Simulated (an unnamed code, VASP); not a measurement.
One calculation of Mo3W, two programs

```xyz
8
Lattice="0.0662 3.1732 3.3109 3.1795 3.1798 0.0596 -3.1142 6.2346 -3.2654" Properties=species:S:1:pos:R:3 pbc="T T T"
Mo   -1.4639    4.6283   -1.6042
Mo    1.6169    4.7258    1.7072
Mo   -1.4257    7.7819   -1.5580
Mo    1.5697    7.8877    1.7775
Mo   -0.0231    0.0935   -0.0593
Mo    0.0418    6.2510    0.0905
W     0.1528    9.4503    0.0250
W    -0.0083    3.2379   -0.0107
```

Change from the starting cell: cell x2, atoms moved at random (sigma 0.05 Å) and cell strained at random (1.5 %), then relaxed without symmetry.

Alike in both runs: task relaxation of cell and atoms; functional PBE; k mesh 6 × 6 × 6; occupations gaussian, width 0.2 eV; no spin polarisation.

|  | VASP | unnamed code |
| --- | --- | --- |
| version | VASP 6.6.1 | unnamed code |
| potentials or method | VASP PAW PBE potentials, release 64 (Mo_sv, W_sv) | scalar-relativistic, plane waves, PAW |
| plane-wave cutoff (eV) | 500 | 420 |
| valence electrons in the cell | 112 | 112 |

|  | VASP | unnamed code | unnamed code less VASP |
| --- | --- | --- | --- |
| gap on the k mesh at the Fermi level, each at its own relaxed structure (eV) | none | none | - |
| relaxed volume (Å³/atom) | 15.90 | 15.87 | -0.031 |
| relaxed length of the cell vector where the two differ most in proportion (Å) | 4.477 | 4.474 | -0.0036 |

A gap of «none» marks a metal or a gap that the smearing closes.

Spin-orbit coupling is off throughout.

Time and hardware:

- unnamed code: 236 s of wall time on 1 thread of an Intel Xeon 6975P-C (Granite Rapids), started by `dft run input.yaml --threads 1 --pin off --max-ram 2560MiB --backend cpu --events-out ev --progress --plain --runs-dir out`.

Each time is that of a single run on a shared host, so it is rough. The unnamed code's time covers its whole relaxation, of 5 steps. The unnamed code was a development build. These times show the scale of the cost.
